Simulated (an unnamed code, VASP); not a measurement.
**S3O: VASP beside the unnamed code**

Contents of INCAR:

```
PREC     = Accurate       # precision mode
ENCUT    = 520            # plane-wave cutoff, eV
EDIFF    = 1E-7           # SCF threshold, eV
ISMEAR   = 0              # smearing method
SIGMA    = 0.1            # smearing width, eV
LREAL    = False          # projectors in reciprocal space
LASPH    = True           # aspherical terms in the spheres
NELM     = 150            # most SCF steps
ALGO     = Normal         # electronic algorithm
ISIF     = 2              # what is computed and relaxed
LWAVE    = False          # write WAVECAR
LCHARG   = False          # write CHGCAR
ISPIN    = 2              # spin polarisation
MAGMOM   = 0 0 0 1        # initial moments
LORBIT   = 11             # projections on sites
GGA      = PE             # functional
IVDW     = 12             # dispersion correction
NBANDS   = 24             # bands
```

File KPOINTS:

```
regular mesh
0
Gamma
  6 4 4
```

The input POSCAR:

```
S3O
1.0
    3.1466881500      0.0000000000      0.0000000000
    0.0000000000      4.3993194000      0.0000000000
    0.0000000000      0.0000000000      6.1665214900
S O
3 1
Direct
    0.0000000000      0.0000000000      0.5000000000
    0.5000000000      0.5000000000      0.7539245500
    0.5000000000      0.5000000000      0.2460754500
    0.0000000000      0.0000000000      0.0000000000
```

Input for the unnamed code:

```yaml
crystal:
  lattice:
    - [3.14668815, 0.0, 0.0]
    - [0.0, 4.3993194, 0.0]
    - [0.0, 0.0, 6.16652149]
  atoms:
    - { symbol: S, position: [0.0, 0.0, 0.5] }
    - { symbol: S, position: [0.5, 0.5, 0.75392455] }
    - { symbol: S, position: [0.5, 0.5, 0.24607545] }
    - { symbol: O, position: [0.0, 0.0, 0.0], spin: 1.0 }
basis:
  ecutwfc: 420
kpoints:
  mp_grid: { grid: [6, 4, 4] }
hamiltonian:
  xc: pbe
  dispersion: d3bj
scf:
  occupations: { method: gaussian, width: 0.1 }
  lower_state_search: "off"
output:
  forces: true
  stress: true
  eigenvalues: true
  populations: true
magnetization:
  spin_polarized: true
```

Change from the starting cell: species swapped into the Mn3Fe type (Pmmm, No. 47).

Alike in both runs: task single point; functional PBE; dispersion D3(BJ); k mesh 6 × 4 × 4; occupations gaussian, width 0.1 eV; collinear spin.

```csv
,VASP,unnamed code
version,VASP 6.6.1,unnamed code
potentials or method,"VASP PAW PBE potentials, release 64 (S, O)","scalar-relativistic, plane waves, PAW"
plane-wave cutoff (eV),520,420
valence electrons in the cell,24,24
```

|  | VASP | unnamed code | unnamed code less VASP |
| --- | --- | --- | --- |
| gap on the k mesh at the Fermi level (eV) | none | none | - |
| pressure (GPa) | -16.6 | -14.0 | +2.61 |
| traceless stress, the component that is largest in VASP (GPa) | 1.51 | 1.17 | -0.335 |
| rms of the force components (eV/Å) | 0.056 | 0.022 | -0.0331 |
| net moment per atom (μB) | 0.00 | 0.45 | +0.452 |
| size of the moment on the site where the two differ most (μB) | 0.00 | 1.64 | +1.637 |

The net moments are unlike, so the other rows may belong to different states. Site moments also hang on the region over which each program counts them. Atom by atom the forces differ by 0.078 eV/Å (rms over components). A gap of «none» marks a metal or a gap that the smearing closes.

Run times:

- unnamed code: 24 s of wall time on 1 thread of an Intel Xeon at 2.5 GHz (Skylake/Cascade Lake), started by `dft run input.yaml --threads 1 --pin off --max-ram 2560MiB --backend cpu --events-out ev --progress --plain --runs-dir out`.

Each run was timed once on a host shared with other jobs, which can slow it. A run may also have computed things that aren't shown. The unnamed code was a development build.
